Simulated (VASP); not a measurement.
# Ag2ClF (R-3m) in VASP: relaxation of cell and atoms with PBE+D3(BJ)

Aim: the relaxation of cell and atoms of Ag2ClF with PBE+D3(BJ).

Everything below comes from runs of VASP 6.6.1. Logs are shortened: lines on timing, memory, paths and dates and some standing lists are left out, and cuts for length are marked.

### 1 The cell of the first run

The structure is trigonal, space group R-3m (No. 166). Conventional cell: a = 3.885 Å, b = 3.885 Å, c = 16.029 Å, α = 90.00°, β = 90.00°, γ = 120.00°. Ag (site symmetry 3m) has 3 F at 2.51 Å and 3 Cl at 2.73 Å and 3 Ag at 3.16 Å within 3.3 Å. Cl (site symmetry -3m) has 6 Ag at 2.73 Å and 6 F at 3.49 Å within 3.6 Å. Within 3.3 Å of F (site symmetry -3m) lie 6 Ag at 2.51 Å.

### 2 Relaxation of cell and atoms, PBE+D3(BJ)

INCAR reads:

```
SYSTEM = Ag2ClF
ALGO = Normal ; EDIFF = 1E-6
EDIFFG = -0.005 ; ENCUT = 600
GGA = PE ; IBRION = 2
ISIF = 3 ; ISMEAR = 0
IVDW = 12 ; LASPH = .True.
LCHARG = .False. ; LREAL = .False.
LWAVE = .False. ; NELM = 100
NSW = 100 ; PREC = Accurate
SIGMA = 0.1
```

KPOINTS reads:

```
k-points
0
Gamma
  12 12 12
  0 0 0
```

POSCAR reads:

```
Ag2ClF
1.0
    1.9426401165      1.1215837942      5.3429270740
   -1.9426401165      1.1215837942      5.3429270740
    0.0000000000     -2.2431675884      5.3429270740
Ag Cl F
2 1 1
Direct
    0.2636985812      0.2636985812      0.2636985812
    0.7363014188      0.7363014188      0.7363014188
    0.5000000000      0.5000000000      0.5000000000
    0.0000000000      0.0000000000      0.0000000000
```

Potentials or basis: VASP PAW PBE potentials, release 64 (Ag, Cl, F).

Started as:

```
> cat potpaw_PBE.64/Ag/POTCAR potpaw_PBE.64/Cl/POTCAR potpaw_PBE.64/F/POTCAR > POTCAR
> mpirun -np 1 vasp_std > vasp.out
```

OUTCAR:

```text
SYSTEM = Ag2ClF
   EDIFF = 1E-6
   EDIFFG = -0.005
   ENCUT = 600
   GGA = PE
   IBRION = 2
   ISIF = 3
   ISMEAR = 0
   IVDW = 12
   LASPH = .True.
   LREAL = .False.
   NELM = 100
   NSW = 100
   PREC = Accurate
 IVDW          = 12

 ion  position               nearest neighbor table
   1  0.264  0.264  0.264-   4 2.51   4 2.51   4 2.51   3 2.73   3 2.73   3 2.73   2 3.16   2 3.16
                             2 3.16
   2  0.736  0.736  0.736-   4 2.51   4 2.51   4 2.51   3 2.73   3 2.73   3 2.73   1 3.16   1 3.16
                             1 3.16
   3  0.500  0.500  0.500-   1 2.73   1 2.73   2 2.73   2 2.73   1 2.73   2 2.73
   4  0.000  0.000  0.000-   2 2.51   2 2.51   1 2.51   1 2.51   2 2.51   1 2.51

  LATTYP: Found a trigonal (rhomboedric) cell.
 ALAT       =     5.7947105663
 COS(alpha) =     0.7752233450

  Lattice vectors:

 A1 = (   1.9426401165,   1.1215837942,   5.3429270740)
 A2 = (  -1.9426401165,   1.1215837942,   5.3429270740)
 A3 = (   0.0000000000,  -2.2431675884,   5.3429270740)

Analysis of symmetry for initial positions (statically):
=====================================================================
 Subroutine PRICEL returns:
 Original cell was already a primitive cell.

 Routine SETGRP: Setting up the symmetry group for a
 trigonal (rhombohedral) supercell.

 Subroutine GETGRP returns: Found 12 space group operations
 (whereof 12 operations were pure point group operations)
 out of a pool of 12 trial point group operations.

The static configuration has the point symmetry D_3d.

Analysis of symmetry for dynamics (positions and initial velocities):
=====================================================================
 Subroutine PRICEL returns:
 Original cell was already a primitive cell.

 Routine SETGRP: Setting up the symmetry group for a
 trigonal (rhombohedral) supercell.

 Subroutine GETGRP returns: Found 12 space group operations
 (whereof 12 operations were pure point group operations)
 out of a pool of 12 trial point group operations.

The dynamic configuration has the point symmetry D_3d.

 Subroutine INISYM returns: Found 12 space group operations
 (whereof 12 operations are pure point group operations),
 and found     1 'primitive' translations

----------------------------------------------------------------------------------------

                                     Primitive cell

  volume of cell :      69.8481

  direct lattice vectors                    reciprocal lattice vectors
     1.942640117  1.121583794  5.342927074     0.257381692  0.148599389  0.062387775
    -1.942640117  1.121583794  5.342927074    -0.257381692  0.148599389  0.062387775
     0.000000000 -2.243167588  5.342927074     0.000000000 -0.297198778  0.062387775

  length of vectors
     5.794710566  5.794710566  5.794710566     0.303676387  0.303676387  0.303676387

  position of ions in fractional coordinates (direct lattice)
     0.263698581  0.263698581  0.263698581
     0.736301419  0.736301419  0.736301419
     0.500000000  0.500000000  0.500000000
     0.000000000  0.000000000  0.000000000

  ion indices of the primitive-cell ions
   primitive index   ion index
                 1           1
                 2           2
                 3           3
                 4           4

----------------------------------------------------------------------------------------

 KPOINTS: k-points

Automatic generation of k-mesh.
 Grid dimensions read from file:
 generate k-points for:   12   12   12

 Generating k-lattice:

  Cartesian coordinates                     Fractional coordinates (reciprocal lattice)
     0.021448474  0.012383282  0.005198981     0.083333333 -0.000000000 -0.000000000
    -0.021448474  0.012383282  0.005198981    -0.000000000  0.083333333 -0.000000000
     0.000000000 -0.024766565  0.005198981    -0.000000000 -0.000000000  0.083333333

  Length of vectors
     0.025306366  0.025306366  0.025306366

  Shift w.r.t. Gamma in fractional coordinates (k-lattice)
     0.000000000  0.000000000  0.000000000

 Subroutine IBZKPT returns following result:
 ===========================================

 Found    189 irreducible k-points:

 Following reciprocal coordinates:
            Coordinates               Weight
  0.000000  0.000000  0.000000      1.000000
  0.083333  0.000000 -0.000000      6.000000
  0.166667  0.000000 -0.000000      6.000000
  0.250000  0.000000 -0.000000      6.000000
  0.333333  0.000000  0.000000      6.000000
  0.416667  0.000000  0.000000      6.000000
[... 16 lines left out ...]
  0.500000  0.166667 -0.000000     12.000000
 -0.416667  0.166667  0.000000     12.000000
 [... further k-points ...]
   k-points           NKPTS =    189   k-points in BZ     NKDIM =    189   number of bands    NBANDS=     22
   number of dos      NEDOS =    301   number of ions     NIONS =      4
   total plane-waves  NPLWV = 110592
   dimension x,y,z NGX =    48 NGY =   48 NGZ =   48
   dimension x,y,z NGXF=    96 NGYF=   96 NGZF=   96
   ions per type =               2   1   1
   NGX,Y,Z   is equivalent  to a cutoff of  13.77, 13.77, 13.77 a.u.
   NGXF,Y,Z  is equivalent  to a cutoff of  27.54, 27.54, 27.54 a.u.
 SYSTEM =  Ag2ClF
   PREC   = accura    normal or accurate (medium, high low for compatibility)
   ISTART =      0    job   : 0-new  1-cont  2-samecut
   ICHARG =      2    charge: 1-file 2-atom 10-const
   ISPIN  =      1    spin polarized calculation?
   LNONCOLLINEAR =      F non collinear calculations
   LSORBIT =      F    spin-orbit coupling
   LASPH  =      T    aspherical Exc in radial PAW
   ENCUT  =  600.0 eV  44.10 Ry    6.64 a.u.  11.57 11.57 11.57*2*pi/ulx,y,z
   NELM   =    100;   NELMIN=  2; NELMDL= -5     # of ELM steps
   EDIFF  = 0.1E-05   stopping-criterion for ELM
   LREAL  =      F    real-space projection
   EDIFFG = -.5E-02   stopping-criterion for IOM
   NSW    =    100    number of steps for IOM
   IBRION =      2    ionic relax: 0-MD 1-quasi-New 2-CG
   NFREE  =      1    steps in history (QN), initial steepest desc. (CG)
   ISIF   =      3    stress and relaxation
   ISYM   =      2    0-nonsym 1-usesym 2-fastsym
   POTIM  = 0.5000    time-step for ionic-motion
   TEBEG  =    0.0;   TEEND  =   0.0 temperature during run
   PSTRESS=    0.0 pullay stress
   NELECT =      36.0000    total number of electrons
   NUPDOWN=      -1.0000    fix difference up-down
   EMIN   =  10.00;   EMAX   =-10.00  energy-range for DOS
   EFERMI =   0.00;   METHOD = LEGACY
   ISMEAR =     0;   SIGMA  =   0.10  broadening in eV -4-tet -1-fermi 0-gaus
   EFERMI_NEDOS =   21; number of points for ismear=-14 and -15
   IALGO  =     38    algorithm
   IMIX   =      4    mixing-type and parameters
     AMIX     =   0.40;   BMIX     =  1.00
     AMIX_MAG =   1.60;   BMIX_MAG =  1.00
  volume/ion in A,a.u.               =      17.46       117.84
  Fermi-wavevector in a.u.,A,eV,Ry     =   1.312575  2.480407 23.440841  1.722853
  Thomas-Fermi vector in A             =   2.442958
   LORBIT       =      0    0 simple, 1 ext, 2 COOP (PROOUT), +10 PAW based schemes
   GGA     = PE    functional components
   LHFCALC =     F    Hartree Fock is set to
   AEXX    =    0.0000 exact exchange contribution
   IVDW    =    12    specifies the selected vdW correction
   LEPSILON=     F    determine dielectric tensor
   LRPA    =     F    only Hartree local field effects (RPA)
 conjugate gradient relaxation of ions
 non-spin polarized calculation
 Gauss-broadening in eV      SIGMA  =   0.10
  energy-cutoff  :      600.00
  volume of cell :       69.85
 maximum number of plane-waves:      2352
 NGX is ok and might be reduce to    48
   NGX = 23   NGY = 23   NGZ = 23

--------------------------------------- Ionic step        1  -------------------------------------------

 number of electron      36.0000001 magnetization

 Free energy of the ion-electron system (eV)
  ---------------------------------------------------
  ext. energy  EPLUGINS =         0.00000000
  ---------------------------------------------------
  free energy    TOTEN  =       -11.79889998 eV

  energy without entropy =      -11.79816727  energy(sigma->0) =      -11.79853363

------------------------ aborting loop because EDIFF is reached ----------------------------------------

 Edisp (eV)   -1.19569

 E8    (eV) :    -0.4799

  FORCE on cell =-STRESS in cart. coord.  units (eV):
  Direction    XX          YY          ZZ          XY          YZ          ZX
  --------------------------------------------------------------------------------------
  -------------------------------------------------------------------------------------
  Total      -0.09818    -0.09818    -0.16951    -0.00000     0.00000     0.00000
  in kB      -2.25203    -2.25203    -3.88819    -0.00000     0.00000     0.00000
  external pressure =       -2.80 kB  Pullay stress =        0.00 kB
[... 103 lines left out ...]
  FREE ENERGIE OF THE ION-ELECTRON SYSTEM (eV)
  ---------------------------------------------------
  free  energy   TOTEN  =       -12.9948907757 eV

  energy  without entropy=      -12.9941241565  energy(sigma->0) =      -12.99450747

[... ionic steps 4 to 10 ...]

--------------------------------------- Ionic step       11  -------------------------------------------

 number of electron      36.0000001 magnetization

------------------------ aborting loop because EDIFF is reached ----------------------------------------

 Edisp (eV)   -1.20232

 E8    (eV) :    -0.4824
[... 73 lines left out ...]
  energy  without entropy=      -12.9949325226  energy(sigma->0) =      -12.99529550

--------------------------------------- Ionic step       13  -------------------------------------------

 number of electron      36.0000001 magnetization

 Free energy of the ion-electron system (eV)
  ---------------------------------------------------
  ext. energy  EPLUGINS =         0.00000000
  ---------------------------------------------------
  free energy    TOTEN  =       -11.78975932 eV

  energy without entropy =      -11.78901221  energy(sigma->0) =      -11.78938577

 E-fermi :   4.1428     XC(G=0): -10.5248

 val. band max:        4.0830102570   @ k =   0.0833   0.0833   0.0833
 cond. band min:       4.2349075911   @ k =   0.0833   0.0000  -0.0000
 fundamental gap:      0.1518973341
 Fermi energy:         4.1428399944

 k-point     1 :       0.0000    0.0000    0.0000
  band No.  band energies     occupation
      1     -17.8552      2.00000
      2     -11.0346      2.00000
      3      -1.1938      2.00000
      4      -0.7790      2.00000
      5      -0.7790      2.00000
      6       1.2112      2.00000
[... 574 lines left out ...]
      6      -0.1295      2.00000
[... 14 lines left out ...]
     21      11.1606      0.00000
     22      11.3711      0.00000

 [... further k-points ...]

------------------------ aborting loop because EDIFF is reached ----------------------------------------

 Edisp (eV)   -1.20601

 E8    (eV) :    -0.4838

  FORCE on cell =-STRESS in cart. coord.  units (eV):
  Direction    XX          YY          ZZ          XY          YZ          ZX
  --------------------------------------------------------------------------------------
  -------------------------------------------------------------------------------------
  Total       0.00728     0.00728    -0.01878     0.00000     0.00000    -0.00000
  in kB       0.16840     0.16840    -0.43445     0.00000     0.00000    -0.00000
  external pressure =       -0.03 kB  Pullay stress =        0.00 kB
[... 19 lines left out ...]
  FREE ENERGIE OF THE ION-ELECTRON SYSTEM (eV)
  ---------------------------------------------------
  free  energy   TOTEN  =       -12.9957735639 eV

  energy  without entropy=      -12.9950264536  energy(sigma->0) =      -12.99540001

 reached required accuracy - stopping structural energy minimisation
```

Wall time 46 min (1 thread of Intel Xeon Platinum 8259CL at 2.50GHz (Skylake/Cascade Lake), shared host); peak memory 0.62 GiB.

Results:

- Free energy: -12.9958 eV
- Relaxed volume: 17.31 Å³/atom
- Relaxed cell: a = 5.708 Å, b = 5.708 Å, c = 5.708 Å, α = 40.00°, β = 40.00°, γ = 40.00°
- Space group after relaxing (to 0.05 Å): R-3m (No. 166)
- Energy gained by relaxing: 0.3 meV/atom
- Ionic steps: 13
- Pressure after relaxing: 0.0 GPa
- Band gap on the k mesh: zero (filled and empty bands touch)
- Dispersion energy per atom: -0.302 eV

Step by step:
```
step  energy change (eV)  largest force (eV/Å)  pressure (GPa)  volume (Å³)
   1              0.0000                0.0077           -0.28        69.85
   2             -0.0003                0.0044           -0.02        69.54
   3             -0.0003                0.0036            0.10        69.43
   4             -0.0003                0.0041            0.03        69.49
   5             -0.0004                0.0019            0.05        69.48
   6             -0.0006                0.0057            0.07        69.44
   7             -0.0009                0.0201            0.08        69.36
   8             -0.0009                0.0166           -0.16        69.52
   9             -0.0009                0.0189           -0.05        69.44
  10             -0.0009                0.0181           -0.10        69.46
  11             -0.0010                0.0135           -0.12        69.46
  12             -0.0011                0.0008           -0.15        69.45
  13             -0.0012                0.0016            0.00        69.24
```

Final structure:
```cif
data_structure
_symmetry_space_group_name_H-M 'P 1'
_symmetry_Int_Tables_number 1
_cell_length_a 5.7080
_cell_length_b 5.7080
_cell_length_c 5.7080
_cell_angle_alpha 40.002
_cell_angle_beta 40.002
_cell_angle_gamma 40.002
_cell_volume 69.24
loop_
_atom_site_label
_atom_site_type_symbol
_atom_site_fract_x
_atom_site_fract_y
_atom_site_fract_z
_atom_site_occupancy
Ag1 Ag 0.26402 0.26402 0.26402 1
Ag2 Ag 0.73598 0.73598 0.73598 1
Cl1 Cl 0.50000 0.50000 0.50000 1
F1 F 0.00000 0.00000 0.00000 1
```

Levels at points of the mesh, in eV from the Fermi level:
| k point | band 15 | band 16 | band 17 | band 18 | band 19 | band 20 | band 21 | band 22 |
| --- | --- | --- | --- | --- | --- | --- | --- | --- |
| (0.00, 0.00, 0.00) | -1.68 | -1.61 | -0.22 | -0.08 | -0.08 | 4.47 | 7.86 | 8.13 |
| (0.50, 0.00, 0.00) | -1.37 | -1.34 | -1.14 | -0.58 | 3.26 | 5.24 | 6.94 | 7.49 |
| (0.50, 0.50, 0.00) | -1.65 | -1.49 | -0.41 | -0.22 | 3.17 | 4.62 | 5.22 | 8.65 |
| (0.50, 0.50, 0.50) | -1.15 | -1.15 | -0.53 | -0.53 | 2.12 | 3.04 | 9.58 | 9.58 |

Caveat: pairwise dispersion overbinds metals, which lowers pressure and volume.
